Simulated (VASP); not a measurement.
**PrScO: single point with PBE**

The system is PrScO.

```xyz
3
Lattice="3.7187 0.0000 0.0000 0.0000 3.7187 0.0000 0.0000 0.0000 4.2221" Properties=species:S:1:pos:R:3 pbc="T T T"
Pr    0.0000    0.0000    2.1110
Sc    1.8594    1.8594    0.0000
O     1.8594    1.8594    2.1110
```

The cell was generated, and may not be a known phase.

| Property | Result |
| --- | --- |
| Program | VASP 6.6.1 |
| Task | single point |
| Functional | PBE |
| Potentials or basis | VASP PAW PBE potentials, release 64 (Pr_3, Sc_sv, O), 4f in core |
| Cutoff | 600 eV |
| k mesh | 10 × 10 × 8 |
| Occupations | gaussian, width 0.1 eV |
| Spin | no spin polarisation |
| Dipole correction | no |
| Further INCAR settings | ALGO = Normal; EDIFF = 1e-06; NBANDS = 21 |

```
Pressure               : 0.3 GPa
Band gap on the k mesh : zero (bands 14 and 15 overlap by 1.38 eV)
```

Stress tensor (GPa, compression positive):
```
-0.02  0.00  0.00
 0.00 -0.02  0.00
 0.00  0.00  0.87
```

Levels at points of the mesh, in eV from the Fermi level:
```
           k point  band 11  band 12  band 13  band 14  band 15  band 16  band 17  band 18
(0.00, 0.00, 0.00)    -4.36    -4.36    -3.53    -1.79     1.02     1.02     1.82     1.91
(0.50, 0.00, 0.00)    -5.53    -4.71    -1.15    -0.47     1.11     1.72     1.96     1.99
(0.50, 0.50, 0.00)    -4.39    -4.39    -1.44    -0.80    -0.80     2.38     2.89     2.89
(0.00, 0.00, 0.50)    -4.67    -4.67    -1.51    -0.56     0.25     1.72     2.09     2.09
(0.50, 0.00, 0.50)    -6.28    -5.84    -1.84     0.44     1.19     1.74     2.91     3.07
(0.50, 0.50, 0.50)    -4.70    -4.70    -1.00    -1.00     0.50     2.51     2.51     3.01
```

Run time: 2.7 min on 1 thread of Intel(R) Xeon(R) Platinum 8259CL CPU @ 2.50GHz (Skylake/Cascade Lake) (shared host), peak memory 0.31 GiB.

Caveat: spin-orbit coupling is left out, which moves the levels of the heavy elements; the 4f electrons are frozen in the core, so they carry no moment and show no levels; the run has no spin polarisation. Spin polarisation is off, so any magnetic state and its effect on volume and gap are missing.
